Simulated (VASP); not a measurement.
# CaSe (F-43m) in VASP: elastic constants with PBEsol

Aim: the elastic constants of CaSe with PBEsol.

Everything below comes from runs of VASP 6.6.1. Logs are shortened: lines on timing, memory, paths and dates and some standing lists are left out, and cuts for length are marked.

## 1. The cell of the first run

Symmetry: F-43m, No. 216, cubic system. Conventional cell: a = 6.600 Å, b = 6.600 Å, c = 6.600 Å, α = 90.00°, β = 90.00°, γ = 90.00°. Ca (site symmetry -43m) has 4 Se at 2.86 Å within 3.8 Å. Within 3.8 Å of Se (site symmetry -43m) lie 4 Ca at 2.86 Å.

## 2. Elastic constants, PBEsol

Input file INCAR:

```
SYSTEM = CaSe
  PREC = Accurate
  ENCUT = 500
  EDIFF = 1E-8
  ISMEAR = 0
  SIGMA = 0.01
  LREAL = .False.
  LASPH = .True.
  NELM = 120
  ALGO = Normal
  ISIF = 3
  LWAVE = .False.
  LCHARG = .False.
  GGA = PS
  IBRION = 6
  NFREE = 2
  POTIM = 0.015
  NSW = 1
  GGA_COMPAT = .False.
```

Input file KPOINTS:

```
regular mesh
0
Gamma
  6 6 6
  0 0 0
```

Input file POSCAR:

```
CaSe
1.0
    0.0000000000      3.3000000000      3.3000000000
    3.3000000000      0.0000000000      3.3000000000
    3.3000000000      3.3000000000      0.0000000000
Ca Se
1 1
Direct
    0.0000000000      0.0000000000      0.0000000000
    0.2500000000      0.2500000000      0.2500000000
```

Potentials or basis: VASP PAW PBE potentials, release 64 (Ca_sv, Se).

The run is started by

```sh
$ cat potpaw_PBE.64/Ca_sv/POTCAR potpaw_PBE.64/Se/POTCAR > POTCAR
$ mpirun -np 1 vasp_std > vasp.out
```

OUTCAR:

```text
SYSTEM = CaSe
   PREC = Accurate
   ENCUT = 500
   EDIFF = 1E-8
   ISMEAR = 0
   LREAL = .False.
   LASPH = .True.
   NELM = 120
   ISIF = 3
   GGA = PS
   IBRION = 6
   NFREE = 2
   POTIM = 0.015
   NSW = 1

 ion  position               nearest neighbor table
   1  0.000  0.000  0.000-   2 2.86   2 2.86   2 2.86   2 2.86
   2  0.250  0.250  0.250-   1 2.86   1 2.86   1 2.86   1 2.86

  LATTYP: Found a face centered cubic cell.
 ALAT       =     6.6000000000

  Lattice vectors:

 A1 = (   0.0000000000,   3.3000000000,   3.3000000000)
 A2 = (   3.3000000000,   0.0000000000,   3.3000000000)
 A3 = (   3.3000000000,   3.3000000000,   0.0000000000)

Analysis of symmetry for initial positions (statically):
=====================================================================
 Subroutine PRICEL returns:
 Original cell was already a primitive cell.

 Routine SETGRP: Setting up the symmetry group for a
 face centered cubic supercell.

 Subroutine GETGRP returns: Found 24 space group operations
 (whereof 24 operations were pure point group operations)
 out of a pool of 48 trial point group operations.

The static configuration has the point symmetry T_d .

Analysis of symmetry for dynamics (positions and initial velocities):
=====================================================================
 Subroutine PRICEL returns:
 Original cell was already a primitive cell.

 Routine SETGRP: Setting up the symmetry group for a
 face centered cubic supercell.

 Subroutine GETGRP returns: Found 24 space group operations
 (whereof 24 operations were pure point group operations)
 out of a pool of 48 trial point group operations.

The dynamic configuration has the point symmetry T_d .

 Subroutine INISYM returns: Found 24 space group operations
 (whereof 24 operations are pure point group operations),
 and found     1 'primitive' translations

----------------------------------------------------------------------------------------

                                     Primitive cell

  volume of cell :      71.8740

  direct lattice vectors                    reciprocal lattice vectors
     0.000000000  3.300000000  3.300000000    -0.151515152  0.151515152  0.151515152
     3.300000000  0.000000000  3.300000000     0.151515152 -0.151515152  0.151515152
     3.300000000  3.300000000  0.000000000     0.151515152  0.151515152 -0.151515152

  length of vectors
     4.666904756  4.666904756  4.666904756     0.262431941  0.262431941  0.262431941

  position of ions in fractional coordinates (direct lattice)
     0.000000000  0.000000000  0.000000000
     0.250000000  0.250000000  0.250000000

  ion indices of the primitive-cell ions
   primitive index   ion index
                 1           1
                 2           2

----------------------------------------------------------------------------------------

 KPOINTS: regular mesh

Automatic generation of k-mesh.
 Grid dimensions read from file:
 generate k-points for:    6    6    6

 Generating k-lattice:

  Cartesian coordinates                     Fractional coordinates (reciprocal lattice)
[... 99 lines left out ...]
  free energy    TOTEN  =        -9.41561463 eV

  energy without entropy =       -9.41561463  energy(sigma->0) =       -9.41561463

------------------------ aborting loop because EDIFF is reached ----------------------------------------

  FORCE on cell =-STRESS in cart. coord.  units (eV):
  Direction    XX          YY          ZZ          XY          YZ          ZX
  --------------------------------------------------------------------------------------
  -------------------------------------------------------------------------------------
  Total       -0.5939788     -0.5939788     -0.5939788      0.0000000     -0.0000000     -0.0000000
  in kB      -13.2406624    -13.2406624    -13.2406624      0.0000000     -0.0000000     -0.0000000
  external PRESSURE =     -13.2406624 kB  Pullay stress =       0.0000000 kB
[... 89 lines left out ...]
  FREE ENERGIE OF THE ION-ELECTRON SYSTEM (eV)
  ---------------------------------------------------
  free  energy   TOTEN  =        -9.4228275367 eV

  energy  without entropy=       -9.4228275367  energy(sigma->0) =       -9.42282754

[... ionic steps 4 to 14 ...]

--------------------------------------- Ionic step       15  -------------------------------------------

 number of electron      16.0000000 magnetization

------------------------ aborting loop because EDIFF is reached ----------------------------------------
[... 67 lines left out ...]
--------------------------------------- Ionic step       17  -------------------------------------------

 number of electron      16.0000002 magnetization

 Free energy of the ion-electron system (eV)
  ---------------------------------------------------
  ext. energy  EPLUGINS =         0.00000000
  ---------------------------------------------------
  free energy    TOTEN  =        -9.41521164 eV

  energy without entropy =       -9.41521164  energy(sigma->0) =       -9.41521164

 E-fermi :  -0.3454     XC(G=0):  -7.7316

 val. band max:       -0.4768961298   @ k =  -0.5000  -0.1667  -0.1667
 cond. band min:       2.5188774447   @ k =   0.0000   0.0000   0.0000
 fundamental gap:      2.9957735745
 Fermi energy:        -0.3453543080

 k-point     1 :       0.0000    0.0000    0.0000
  band No.  band energies     occupation
      1     -39.4203      2.00000
      2     -20.5124      2.00000
      3     -20.5116      2.00000
      4     -20.5108      2.00000
      5     -10.8030      2.00000
      6      -0.5813      2.00000
      7      -0.5712      2.00000
      8      -0.5608      2.00000
      9       2.5189      0.00000
     10       4.8335      0.00000
     11       4.8338      0.00000
     12       6.7903      0.00000
[... 331 lines left out ...]
 k-point    24 :       0.0000    0.5000    0.1667
  band No.  band energies     occupation
      1     -39.4185      2.00000
      2     -20.5512      2.00000
      3     -20.5222      2.00000
      4     -20.5178      2.00000
      5     -10.5353      2.00000
      6      -1.5739      2.00000
      7      -0.7211      2.00000
      8      -0.5122      2.00000
      9       3.9966      0.00000
     10       4.6234      0.00000
     11       5.0142      0.00000
     12       5.8693      0.00000

 [... further k-points ...]
[... 5 lines left out ...]
  --------------------------------------------------------------------------------------
  -------------------------------------------------------------------------------------
  Total       -0.5939094     -0.5923704     -0.5923704      0.0000000      0.0711958      0.0000000
  in kB      -13.2391149    -13.2048086    -13.2048086      0.0000000      1.5870582      0.0000000
  external PRESSURE =     -13.2162440 kB  Pullay stress =       0.0000000 kB
[... 17 lines left out ...]
  FREE ENERGIE OF THE ION-ELECTRON SYSTEM (eV)
  ---------------------------------------------------
  free  energy   TOTEN  =        -9.4152116415 eV

  energy  without entropy=       -9.4152116415  energy(sigma->0) =       -9.41521164

 INTERNAL STRAIN TENSORS FROM STRAINED CELLS
 ============================================

 INTERNAL STRAIN TENSOR FOR ION    1 for displacements in x,y,z  (eV/Angst):
          X           Y           Z          XY          YZ          ZX
  --------------------------------------------------------------------------------
  x    -0.00000     0.00000    -0.00000     0.00000     4.75082     0.00000
  y    -0.00000    -0.00000    -0.00000    -0.00000     0.00000     4.75025
  z    -0.00000    -0.00000    -0.00000     4.75045    -0.00000    -0.00000

 INTERNAL STRAIN TENSORS FROM DISPLACED ATOMS
 ============================================

 INTERNAL STRAIN TENSOR FOR ION    1 for displacements in x,y,z  (eV/Angst):
          X           Y           Z          XY          YZ          ZX
  --------------------------------------------------------------------------------
  x     0.00000     0.00000     0.00000     0.00000     4.75166     0.00000
  y    -0.00000     0.00000    -0.00000     0.00000     0.00000     4.75166
  z     0.00000     0.00000     0.00000     4.75166     0.00000     0.00000

 INTERNAL STRAIN TENSOR FOR ION    2 for displacements in x,y,z  (eV/Angst):
          X           Y           Z          XY          YZ          ZX
  --------------------------------------------------------------------------------
  x     0.00000    -0.00000    -0.00000     0.00000    -4.74577     0.00000
  y    -0.00000     0.00000    -0.00000     0.00000     0.00000    -4.74577
  z    -0.00000    -0.00000     0.00000    -4.74577     0.00000     0.00000

 Eigenvectors and eigenvalues of the dynamical matrix
 ----------------------------------------------------

   1 f  =    5.741932 THz    36.077624 2PiTHz  191.530239 cm-1    23.746712 meV
             X         Y         Z           dx          dy          dz
      0.000000  0.000000  0.000000     0.814649   -0.000000    0.000000
      1.650000  1.650000  1.650000    -0.579955    0.000000    0.000000
[... 21 lines left out ...]
   6 f/i=    0.002034 THz     0.012783 2PiTHz    0.067862 cm-1     0.008414 meV
             X         Y         Z           dx          dy          dz
      0.000000  0.000000  0.000000     0.567130   -0.120709   -0.011875
      1.650000  1.650000  1.650000     0.796633   -0.169557   -0.016681

--------------------------------------------------------------------------------------------------------

 ELASTIC MODULI CONTR FROM IONIC RELAXATION (kBar)
 Direction    XX          YY          ZZ          XY          YZ          ZX
 --------------------------------------------------------------------------------
 XX          -0.0000     -0.0000     -0.0000     -0.0000      0.0000     -0.0000
 YY          -0.0000     -0.0000     -0.0000     -0.0000     -0.0000      0.0000
 ZZ          -0.0000     -0.0000     -0.0000      0.0000     -0.0000     -0.0000
 XY          -0.0000     -0.0000      0.0000   -140.2022      0.0000      0.0000
 YZ           0.0000     -0.0000     -0.0000      0.0000   -140.2022      0.0000
 ZX          -0.0000      0.0000     -0.0000      0.0000      0.0000   -140.2022
 --------------------------------------------------------------------------------

 TOTAL ELASTIC MODULI (kBar)
 Direction    XX          YY          ZZ          XY          YZ          ZX
 --------------------------------------------------------------------------------
 XX         349.3241    287.0510    287.0510     -0.0000      0.0000     -0.0000
 YY         287.0510    349.3241    287.0510     -0.0000     -0.0000     -0.0000
 ZZ         287.0510    287.0510    349.3241      0.0000     -0.0000     -0.0000
 XY          -0.0000     -0.0000      0.0000    103.4387      0.0000     -0.0000
 YZ           0.0000     -0.0000     -0.0000      0.0000    103.4387     -0.0000
 ZX          -0.0000     -0.0000     -0.0000     -0.0000     -0.0000    103.4387
 --------------------------------------------------------------------------------
```

Wall time 13 min (1 thread of Intel Xeon Platinum 8259CL at 2.50GHz (Skylake/Cascade Lake), shared host); peak memory 0.28 GiB.

What came out:

```
Elastic constants C11, C12, C44                         : 34, 27, 10 GPa
Voigt bulk modulus                                      : 29 GPa
Highest phonon frequency at Γ, LO-TO splitting left out : 192 cm⁻¹
```

Phonon frequencies in cm⁻¹ (negative: imaginary):
```csv
q point,frequencies
"(0.000, 0.000, 0.000)",0 0 0 192 192 192
```

Elastic tensor in Voigt notation (GPa, in the Cartesian axes of the cell as first typed):
```
34 27 27  0  0  0
27 34 27  0  0  0
27 27 34  0  0  0
 0  0  0 10  0  0
 0  0  0  0 10  0
 0  0  0  0  0 10
```

Clamped-ion elastic tensor (GPa):
```
34 27 27  0  0  0
27 34 27  0  0  0
27 27 34  0  0  0
 0  0  0 24  0  0
 0  0  0  0 24  0
 0  0  0  0  0 24
```

On the elastic constants: the cell is under a tension of 1.3 GPa (a pressure of −1.3 GPa), the mean of the first three numbers on the first "in kB" line of OUTCAR. By the convention of its IBRION = 6 tables, VASP leaves the pressure out of the nine constants of the upper-left block (C11, C12, …, C33). The slopes of stress against strain, which give the moduli and decide stability, include it. So 1.3 GPa was taken from those nine, and the others, such as C44, are unchanged. That makes C11 34 GPa in place of 35, and the Voigt bulk modulus 29 GPa in place of 31. The table in the OUTCAR excerpt is as VASP printed it.

Caveat: the cell is under stress, which shifts elastic constants; the PAW data sets were made with another functional, which shifts forces and pressure a little.
